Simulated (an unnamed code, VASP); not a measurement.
**Two plane-wave programs on Fe**

INCAR

```
  PREC = Accurate
  ENCUT = 600
  EDIFF = 1E-6
  ISMEAR = 0
  SIGMA = 0.1
  LREAL = False
  LASPH = True
  NELM = 150
  ALGO = Normal
  ISIF = 3
  LWAVE = False
  LCHARG = False
  ISPIN = 2
  MAGMOM = 4 4 4
  LORBIT = 11
  LMAXMIX = 4
  GGA = PE
  IBRION = 2
  NSW = 90
  EDIFFG = -0.04
```

Contents of KPOINTS:

```
regular mesh
0
Gamma
  6 6 4
```

The input POSCAR:

```
Fe
1.0
    3.5921044393      0.0000000000      0.0000000000
   -1.1358469625      2.5883141753      0.0000000000
    0.3950163228      0.0653538300      4.1012103675
Fe
3
Direct
    0.9671326252      0.8748831277      0.4610250021
    0.9575442594      0.6884529474      0.8831787064
    0.6515389758      0.0135450998      0.2119420831
```

Input for the unnamed code:

```yaml
crystal:
  lattice:
    - [3.5921044393, 0.0, 0.0]
    - [-1.1358469625, 2.5883141753, 0.0]
    - [0.3950163228, 0.06535383, 4.1012103675]
  atoms:
    - { symbol: Fe, position: [0.9671326252, 0.8748831277, 0.4610250021], spin: 4.0 }
    - { symbol: Fe, position: [0.9575442594, 0.6884529474, 0.8831787064], spin: 4.0 }
    - { symbol: Fe, position: [0.6515389758, 0.0135450998, 0.2119420831], spin: 4.0 }
basis:
  ecutwfc: 420
kpoints:
  mp_grid: { grid: [6, 6, 4] }
hamiltonian:
  xc: pbe
scf:
  occupations: { method: gaussian, width: 0.1 }
  lower_state_search: "off"
output:
  forces: true
  stress: true
  eigenvalues: true
  populations: true
magnetization:
  spin_polarized: true
relax:
  adjacent_minimum: "off"
  f_tol: 0.04
  max_steps: 70
  cell: { stress_tol: 0.4 }
```

Alike in both runs: task relaxation of cell and atoms; functional PBE; k mesh 6 × 6 × 4; occupations gaussian, width 0.1 eV; collinear spin.

|  | VASP | unnamed code |
| --- | --- | --- |
| version | VASP 6.6.1 | unnamed code |
| potentials or method | VASP PAW PBE potentials, release 64 (Fe), cutoff 600 eV | scalar-relativistic, plane waves, PAW |
| valence electrons in the cell | 24 | 48 |

The unnamed code gave:

| Property | Result |
| --- | --- |
| gap on the k mesh at the Fermi level, each at its own relaxed structure (eV) | none |
| net moment per atom (μB) | 0.47 |
| size of the moment on the site where the two differ most (μB) | 1.61 |
| relaxed volume (Å³/atom) | 10.88 |
| relaxed cell length with the largest relative difference (Å) | 4.319 |

Question: What did VASP give for the same quantities?

Answer: gap on the k mesh at the Fermi level, each at its own relaxed structure (eV): none; net moment per atom (μB): 0.74; size of the moment on the site where the two differ most (μB): 2.01; relaxed volume (Å³/atom): 11.06; relaxed cell length with the largest relative difference (Å): 3.411.

The net moments are unlike, so the other rows may belong to different states. Site moments also hang on the region over which each program counts them. A gap of «none» marks a metal or a gap that the smearing closes. VASP's potentials hold 24 valence electrons a cell and the unnamed code's 48, so a difference there can come from the potentials and not from the codes. The unnamed code's warnings: seeded moment not kept.

The k mesh is coarse, so the values compare programs but aren't converged.
